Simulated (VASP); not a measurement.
# SiB (P6/mmm) in VASP: notebook

SiB is run at these levels: PBE; tasks: single point.

Program: VASP 6.6.1. These are calculated values, not measurements. Logs are shortened: lines on timing, memory, paths and dates and some standing lists are left out, and cuts for length are marked.

## Step 1: The cell of the first run

The structure is hexagonal, space group P6/mmm (No. 191). The conventional cell has a = 2.495 Å, b = 2.495 Å, c = 4.201 Å, α = 90.00°, β = 90.00°, γ = 120.00°. Si (site symmetry 6/mmm) has 2 B at 2.10 Å and 6 Si at 2.49 Å within 2.8 Å. B (site symmetry 6/mmm) has 2 Si at 2.10 Å and 6 B at 2.49 Å within 2.8 Å.

The cell was generated, and may not be a known phase.

## Step 2: Single point, PBE

INCAR reads:

```
SYSTEM = SiB
  ALGO = Normal
  EDIFF = 1E-6
  ENCUT = 500
  GGA = PE
  GGA_COMPAT = .FALSE.
  ISIF = 2
  ISMEAR = 0
  LASPH = .TRUE.
  LCHARG = .FALSE.
  LREAL = .FALSE.
  LWAVE = .FALSE.
  NBANDS = 10
  NELM = 120
  PREC = Accurate
  SIGMA = 0.2
```

KPOINTS reads:

```
k-points
0
G
  9 9 4
  0 0 0
```

POSCAR reads:

```
SiB
1.0
    2.4947760719      0.0000000030      0.0000000000
   -1.2473880385      2.1605394535      0.0000000000
    0.0000000000      0.0000000000      4.2014801767
Si B
1 1
Direct
    0.0000000000      0.0000000000      0.2224173484
    0.0000000000      0.0000000000      0.7224084616
```

Potentials or basis: VASP PAW PBE potentials, release 64 (Si, B).

The run is started by

```bash
cat potpaw_PBE.64/Si/POTCAR potpaw_PBE.64/B/POTCAR > POTCAR
mpirun -np 1 vasp_std > vasp.out
```

OUTCAR:

```text
SYSTEM = SiB
   EDIFF = 1E-6
   ENCUT = 500
   GGA = PE
   ISIF = 2
   ISMEAR = 0
   LASPH = .TRUE.
   LREAL = .FALSE.
   NELM = 120
   PREC = Accurate

 ion  position               nearest neighbor table
   1  0.000  0.000  0.222-   2 2.10   2 2.10
   2  0.000  0.000  0.722-   1 2.10   1 2.10

  LATTYP: Found a hexagonal cell.
 ALAT       =     2.4947760719
 C/A-ratio  =     1.6841111409

  Lattice vectors:

 A1 = (   2.4947760719,   0.0000000030,   0.0000000000)
 A2 = (  -1.2473880385,   2.1605394535,   0.0000000000)
 A3 = (   0.0000000000,   0.0000000000,   4.2014801767)

Analysis of symmetry for initial positions (statically):
=====================================================================
 Subroutine PRICEL returns:
 Original cell was already a primitive cell.

 Routine SETGRP: Setting up the symmetry group for a
 hexagonal supercell.

 Subroutine GETGRP returns: Found 12 space group operations
 (whereof 12 operations were pure point group operations)
 out of a pool of 24 trial point group operations.

The static configuration has the point symmetry C_6v.

Analysis of symmetry for dynamics (positions and initial velocities):
=====================================================================
 Subroutine PRICEL returns:
 Original cell was already a primitive cell.

 Routine SETGRP: Setting up the symmetry group for a
 hexagonal supercell.

 Subroutine GETGRP returns: Found 12 space group operations
 (whereof 12 operations were pure point group operations)
 out of a pool of 24 trial point group operations.

The dynamic configuration has the point symmetry C_6v.

 Subroutine INISYM returns: Found 12 space group operations
 (whereof 12 operations are pure point group operations),
 and found     1 'primitive' translations

----------------------------------------------------------------------------------------

                                     Primitive cell

  volume of cell :      22.6462

  direct lattice vectors                    reciprocal lattice vectors
     2.494776072  0.000000003  0.000000000     0.400837578  0.231423684  0.000000000
    -1.247388039  2.160539454  0.000000000    -0.000000001  0.462847368  0.000000000
     0.000000000  0.000000000  4.201480177     0.000000000  0.000000000  0.238011357

  length of vectors
     2.494776072  2.494776072  4.201480177     0.462847368  0.462847368  0.238011357

  position of ions in fractional coordinates (direct lattice)
     0.000000000  0.000000000  0.222417348
     0.000000000  0.000000000  0.722408462

  ion indices of the primitive-cell ions
   primitive index   ion index
                 1           1
                 2           2

----------------------------------------------------------------------------------------

 KPOINTS: k-points

Automatic generation of k-mesh.
 Grid dimensions read from file:
 generate k-points for:    9    9    4

 Generating k-lattice:

  Cartesian coordinates                     Fractional coordinates (reciprocal lattice)
     0.044537509  0.025713743  0.000000000     0.111111111 -0.000000000  0.000000000
    -0.000000000  0.051427485  0.000000000     0.000000000  0.111111111  0.000000000
     0.000000000  0.000000000  0.059502839     0.000000000  0.000000000  0.250000000

  Length of vectors
     0.051427485  0.051427485  0.059502839

  Shift w.r.t. Gamma in fractional coordinates (k-lattice)
     0.000000000  0.000000000  0.000000000

 Subroutine IBZKPT returns following result:
 ===========================================

 Found     36 irreducible k-points:

 Following reciprocal coordinates:
            Coordinates               Weight
  0.000000  0.000000  0.000000      1.000000
  0.111111  0.000000  0.000000      6.000000
  0.222222 -0.000000  0.000000      6.000000
  0.333333 -0.000000  0.000000      6.000000
  0.444444 -0.000000  0.000000      6.000000
  0.111111  0.111111  0.000000      6.000000
[... 16 lines left out ...]
  0.333333  0.222222  0.250000     24.000000
  0.333333  0.333333  0.250000      4.000000
 [... further k-points ...]
   k-points           NKPTS =     36   k-points in BZ     NKDIM =     36   number of bands    NBANDS=     10
   number of dos      NEDOS =    301   number of ions     NIONS =      2
   total plane-waves  NPLWV =  10368
   dimension x,y,z NGX =    18 NGY =   18 NGZ =   32
   dimension x,y,z NGXF=    36 NGYF=   36 NGZF=   64
   ions per type =               1   1
   NGX,Y,Z   is equivalent  to a cutoff of  11.99, 11.99, 12.66 a.u.
   NGXF,Y,Z  is equivalent  to a cutoff of  23.99, 23.99, 25.32 a.u.
 SYSTEM =  SiB
   PREC   = accura    normal or accurate (medium, high low for compatibility)
   ISTART =      0    job   : 0-new  1-cont  2-samecut
   ICHARG =      2    charge: 1-file 2-atom 10-const
   ISPIN  =      1    spin polarized calculation?
   LNONCOLLINEAR =      F non collinear calculations
   LSORBIT =      F    spin-orbit coupling
   LASPH  =      T    aspherical Exc in radial PAW
   ENCUT  =  500.0 eV  36.75 Ry    6.06 a.u.   4.55  4.55  7.66*2*pi/ulx,y,z
   NELM   =    120;   NELMIN=  2; NELMDL= -5     # of ELM steps
   EDIFF  = 0.1E-05   stopping-criterion for ELM
   LREAL  =      F    real-space projection
   EDIFFG = 0.1E-04   stopping-criterion for IOM
   NSW    =      0    number of steps for IOM
   IBRION =     -1    ionic relax: 0-MD 1-quasi-New 2-CG
   NFREE  =      0    steps in history (QN), initial steepest desc. (CG)
   ISIF   =      2    stress and relaxation
   ISYM   =      2    0-nonsym 1-usesym 2-fastsym
   POTIM  = 0.5000    time-step for ionic-motion
   TEBEG  =    0.0;   TEEND  =   0.0 temperature during run
   PSTRESS=    0.0 pullay stress
   NELECT =       7.0000    total number of electrons
   NUPDOWN=      -1.0000    fix difference up-down
   EMIN   =  10.00;   EMAX   =-10.00  energy-range for DOS
   EFERMI =   0.00;   METHOD = LEGACY
   ISMEAR =     0;   SIGMA  =   0.20  broadening in eV -4-tet -1-fermi 0-gaus
   EFERMI_NEDOS =   21; number of points for ismear=-14 and -15
   IALGO  =     38    algorithm
   IMIX   =      4    mixing-type and parameters
     AMIX     =   0.40;   BMIX     =  1.00
     AMIX_MAG =   1.60;   BMIX_MAG =  1.00
  volume/ion in A,a.u.               =      11.32        76.41
  Fermi-wavevector in a.u.,A,eV,Ry     =   1.106901  2.091740 16.670266  1.225230
  Thomas-Fermi vector in A             =   2.243408
   LORBIT       =      0    0 simple, 1 ext, 2 COOP (PROOUT), +10 PAW based schemes
   GGA     = PE    functional components
   LHFCALC =     F    Hartree Fock is set to
   AEXX    =    0.0000 exact exchange contribution
   IVDW    =     0    specifies the selected vdW correction
   LEPSILON=     F    determine dielectric tensor
   LRPA    =     F    only Hartree local field effects (RPA)
 non-spin polarized calculation
 Gauss-broadening in eV      SIGMA  =   0.20
  energy-cutoff  :      500.00
  volume of cell :       22.65
 maximum number of plane-waves:       593
 NGX is ok and might be reduce to    18

 number of electron       7.0000000 magnetization

 Free energy of the ion-electron system (eV)
  ---------------------------------------------------
  ext. energy  EPLUGINS =         0.00000000
  ---------------------------------------------------
  free energy    TOTEN  =        -9.95854301 eV

  energy without entropy =       -9.93616300  energy(sigma->0) =       -9.94735301

 E-fermi :   7.8421     XC(G=0): -11.2704

 val. band max:        7.7566411878   @ k =   0.3333   0.1111   0.2500
 cond. band min:       7.8512511659   @ k =   0.2222   0.2222   0.5000
 fundamental gap:      0.0946099782
 Fermi energy:         7.8420767780

 k-point     1 :       0.0000    0.0000    0.0000
  band No.  band energies     occupation
      1      -6.2026      2.00000
      2       1.4083      2.00000
      3       1.7966      2.00000
      4      16.5008      0.00000
      5      16.5008      0.00000
      6      20.1895      0.00000
      7      22.0196      0.00000
      8      22.4616      0.00000
      9      22.4616      0.00000
     10      23.7506      0.00000

 k-point     2 :       0.1111    0.0000    0.0000
  band No.  band energies     occupation
      1      -5.8326      2.00000
      2       1.7427      2.00000
      3       2.1198      2.00000
      4      14.6243      0.00000
      5      15.8772      0.00000
      6      19.4564      0.00000
      7      20.0304      0.00000
      8      21.1905      0.00000
      9      21.8177      0.00000
     10      25.1096      0.00000

 k-point     3 :       0.2222   -0.0000    0.0000
  band No.  band energies     occupation
      1      -4.7276      2.00000
      2       2.7238      2.00000
      3       3.0779      2.00000
      4      10.7301      0.00000
      5      14.6641      0.00000
      6      16.0924      0.00000
      7      18.5411      0.00000
      8      19.8598      0.00000
      9      20.3575      0.00000
     10      23.4875      0.00000

 k-point     4 :       0.3333   -0.0000    0.0000
  band No.  band energies     occupation
      1      -2.9044      2.00000
      2       4.2457      2.00000
      3       4.5851      2.00000
      4       6.6609      2.00000
      5      12.8901      0.00000
      6      13.6260      0.00000
      7      15.3244      0.00000
      8      18.8467      0.00000
      9      18.8864      0.00000
     10      23.3089      0.00000
[... 222 lines left out ...]
 k-point    22 :       0.2222    0.2222    0.2500
  band No.  band energies     occupation
      1      -1.4195      2.00000
      2       2.5173      2.00000
      3       7.1686      2.00000
      4       8.3992      0.00008
      5       8.4545      0.00001
      6      11.9967      0.00000
      7      13.3332      0.00000
      8      17.8523      0.00000
      9      21.3647      0.00000
     10      21.5332      0.00000

 k-point    23 :       0.3333    0.2222    0.2500
  band No.  band energies     occupation
      1       1.0614      2.00000
      2       4.1495      2.00000
      3       4.6967      2.00000
      4       7.2600      1.99996
      5       7.4588      1.99327
      6      10.3319      0.00000
      7      13.7433      0.00000
      8      16.3849      0.00000
      9      19.7328      0.00000
     10      22.1591      0.00000

 k-point    24 :       0.3333    0.3333    0.2500
  band No.  band energies     occupation
      1       3.3191      2.00000
      2       4.1479      2.00000
      3       4.1479      2.00000
      4       5.9987      2.00000
      5       8.0702      0.10675
      6       8.0702      0.10675
      7      14.0863      0.00000
      8      17.2518      0.00000
      9      17.2518      0.00000
     10      22.5741      0.00000

 [... further k-points ...]

------------------------ aborting loop because EDIFF is reached ----------------------------------------

  FORCE on cell =-STRESS in cart. coord.  units (eV):
  Direction    XX          YY          ZZ          XY          YZ          ZX
  --------------------------------------------------------------------------------------
  -------------------------------------------------------------------------------------
  Total       -0.0558793     -0.0558793     -0.0342147     -0.0000000      0.0000000     -0.0000000
  in kB       -3.9533488     -3.9533488     -2.4206250     -0.0000000      0.0000000     -0.0000000
  external PRESSURE =      -3.4424409 kB  Pullay stress =       0.0000000 kB

 VOLUME and BASIS-vectors are now :
 -----------------------------------------------------------------------------
  energy-cutoff  :      500.00
  volume of cell :       22.65
      direct lattice vectors                 reciprocal lattice vectors
     2.494776072  0.000000003  0.000000000     0.400837578  0.231423684  0.000000000
    -1.247388039  2.160539454  0.000000000    -0.000000001  0.462847368  0.000000000
     0.000000000  0.000000000  4.201480177     0.000000000  0.000000000  0.238011357

 POSITION                                       TOTAL-FORCE (eV/Angst)
 -----------------------------------------------------------------------------------
      0.00000      0.00000      0.93448        -0.000000      0.000000     -0.000496
      0.00000      0.00000      3.03518         0.000000     -0.000000      0.000496
 -----------------------------------------------------------------------------------
    total drift:                                0.000000      0.000000      0.000045

  FREE ENERGIE OF THE ION-ELECTRON SYSTEM (eV)
  ---------------------------------------------------
  free  energy   TOTEN  =        -9.9585430117 eV

  energy  without entropy=       -9.9361630001  energy(sigma->0) =       -9.94735301
```

Wall time 10 s (1 thread of Intel Xeon 8259CL, shared host); peak memory 0.13 GiB.

Results:

| Quantity | Value |
| --- | --- |
| Free energy | -9.9585 eV |
| Pressure | -0.3 GPa |
| Band gap on the k mesh | zero (an odd number of electrons rules out a gap without spin polarisation) |

Caveat: the k points lie up to 0.37 Å⁻¹ apart, too coarse for converged energies and pressures of a metal; an odd number of electrons without spin polarisation forces a metal; a magnetic or distorted state may lie lower.

## Step 3: Single point, PBE

This run uses another cell than the first one, of 11.29 Å³/atom.

INCAR reads:

```
SYSTEM = SiB
  PREC = Accurate
  ENCUT = 500
  EDIFF = 1E-6
  ISMEAR = 0
  SIGMA = 0.2
  LREAL = .FALSE.
  LASPH = .TRUE.
  NELM = 120
  ALGO = Normal
  ISIF = 2
  LWAVE = .FALSE.
  LCHARG = .FALSE.
  GGA = PE
  NBANDS = 10
  GGA_COMPAT = .FALSE.
```

KPOINTS reads:

```
regular mesh
0
G
  9 9 4
  0 0 0
```

POSCAR reads:

```
SiB
1.0
    2.4911368567      0.0000000029      0.0000000000
   -1.2455684309      2.1573878007      0.0000000000
    0.0000000000      0.0000000000      4.2028974794
Si B
1 1
Direct
    0.0000000000      0.0000000000      0.0000000000
    0.0000000000      0.0000000000      0.5000000000
```

Potentials or basis: VASP PAW PBE potentials, release 64 (Si, B).

The run is started by

```bash
cat potpaw_PBE.64/Si/POTCAR potpaw_PBE.64/B/POTCAR > POTCAR
mpirun -np 1 vasp_std > vasp.out
```

Run time: 9.8 s. Hardware: 1 thread of Intel Xeon 8259CL, shared host; peak memory 0.13 GiB.

It converged, with:

- Free energy: -9.9586 eV
- Pressure: -0.1 GPa
- Band gap on the k mesh: zero (an odd number of electrons rules out a gap without spin polarisation)

Stress tensor (GPa, compression positive):
```
 0.00  0.00  0.00
 0.00  0.00  0.00
 0.00  0.00 -0.17
```

Levels at points of the mesh, in eV from the Fermi level:
| k point | band 1 | band 2 | band 3 | band 4 | band 5 | band 6 | band 7 | band 8 |
| --- | --- | --- | --- | --- | --- | --- | --- | --- |
| (0.00, 0.00, 0.00) | -14.07 | -6.45 | -6.07 | 8.71 | 8.71 | 12.33 | 14.19 | 14.65 |
| (0.00, 0.00, 0.50) | -13.02 | -10.90 | 1.13 | 3.99 | 8.93 | 8.93 | 14.55 | 14.55 |

Caveat: the k points lie up to 0.37 Å⁻¹ apart, too coarse for converged energies and pressures of a metal; an odd number of electrons without spin polarisation forces a metal; a magnetic or distorted state may lie lower.

The gap in the log of VASP goes by the Fermi energy; the results here count the filled bands.